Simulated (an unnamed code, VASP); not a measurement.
## Two plane-wave programs on C

The input INCAR:

```
ALGO = Normal ; EDIFF = 1E-6
ENCUT = 1000 ; GGA = PS
GGA_COMPAT = F ; ISIF = 2
ISMEAR = 0 ; LASPH = T
LCHARG = F ; LREAL = Auto
LWAVE = F ; NBANDS = 43
NELM = 120 ; PREC = Accurate
SIGMA = 0.05
```

Contents of KPOINTS:

```
k-points
0
Gamma
  6 6 6
```

POSCAR

```
C
1.0
    0.0000000000      3.5537981836     -3.5537981836
   -3.5537981836      0.0000000000     -3.5537981836
   -3.5537981836      3.5537981836      0.0000000000
C
15
Direct
    0.2500000000      0.7500000000      0.2500000000
    0.7500000000      0.2500000000      0.2500000000
    0.2500000000      0.2500000000      0.2500000000
    0.7500000000      0.7500000000      0.7500000000
    0.2500000000      0.7500000000      0.7500000000
    0.7500000000      0.2500000000      0.7500000000
    0.2500000000      0.2500000000      0.7500000000
    0.8750000000      0.3750000000      0.3750000000
    0.3750000000      0.3750000000      0.3750000000
    0.7834397794      0.7834397794      0.4643704412
    0.3750000000      0.8750000000      0.3750000000
    0.8750000000      0.3750000000      0.8750000000
    0.3750000000      0.3750000000      0.8750000000
    0.8750000000      0.8750000000      0.8750000000
    0.3750000000      0.8750000000      0.8750000000
```

Input for the unnamed code:

```yaml
crystal:
  lattice:
    - [0.0, 3.5537981836, -3.5537981836]
    - [-3.5537981836, 0.0, -3.5537981836]
    - [-3.5537981836, 3.5537981836, 0.0]
  atoms:
    - { symbol: C, position: [0.25, 0.75, 0.25] }
    - { symbol: C, position: [0.75, 0.25, 0.25] }
    - { symbol: C, position: [0.25, 0.25, 0.25] }
    - { symbol: C, position: [0.75, 0.75, 0.75] }
    - { symbol: C, position: [0.25, 0.75, 0.75] }
    - { symbol: C, position: [0.75, 0.25, 0.75] }
    - { symbol: C, position: [0.25, 0.25, 0.75] }
    - { symbol: C, position: [0.875, 0.375, 0.375] }
    - { symbol: C, position: [0.375, 0.375, 0.375] }
    - { symbol: C, position: [0.7834397794, 0.7834397794, 0.4643704412] }
    - { symbol: C, position: [0.375, 0.875, 0.375] }
    - { symbol: C, position: [0.875, 0.375, 0.875] }
    - { symbol: C, position: [0.375, 0.375, 0.875] }
    - { symbol: C, position: [0.875, 0.875, 0.875] }
    - { symbol: C, position: [0.375, 0.875, 0.875] }
basis:
  ecutwfc: 420
kpoints:
  mp_grid: { grid: [6, 6, 6] }
hamiltonian:
  xc: pbesol
  pseudopotentials: { kind: paw, paw: { folder: soft_1 } }
scf:
  occupations: { method: gaussian, width: 0.05 }
output:
  forces: true
  stress: true
  eigenvalues: true
  write_density: true
  write_potential: true
  elf: true
  volumetric_format: npy
```

Change from the starting cell: C vacancy; atom 10 moved 0.250 of the way to it and +0.525 Å across, host rigid.

Alike in both runs: task single point; functional PBEsol; k mesh 6 × 6 × 6; occupations gaussian, width 0.05 eV; no spin polarisation.

|  | VASP | unnamed code |
| --- | --- | --- |
| version | VASP 6.6.1 | unnamed code |
| potentials or method | VASP PAW PBE potentials, release 64 (C_h) | scalar-relativistic, plane waves, PAW |
| plane-wave cutoff (eV) | 1000 | 420 |
| valence electrons in the cell | 60 | 60 |

|  | VASP | unnamed code | unnamed code less VASP |
| --- | --- | --- | --- |
| gap on the k mesh at the Fermi level (eV) | none | none | - |
| rms of the force components (eV/Å) | 2.744 | 2.738 | -0.0058 |

VASP's potentials were made for PBE, not for PBEsol, and the unnamed code warns of the same on its side. Atom by atom the forces differ by 0.010 eV/Å (rms over components). A gap of «none» marks a metal or a gap that the smearing closes. With one functional, cell and mesh, what is left measures potentials, basis and numerics.

Time and hardware:

|  | unnamed code | VASP |
| --- | --- | --- |
| wall time | 18 s | not given |
| run on | 4 threads | 1 core |
| processor | Arm Neoverse N1 | AMD EPYC 9R45 (Zen 5) |
| launch command | `dft run input.yaml --threads 4 --pin off --max-ram 8192MiB --backend cpu --events-out ev --progress --plain --runs-dir out` | `mpirun -np 1 vasp_std > vasp.out` |

Each run was timed once on a shared host, so it is rough. A time includes anything else that the run computed. The unnamed code was a development build. These times show the scale of the cost.
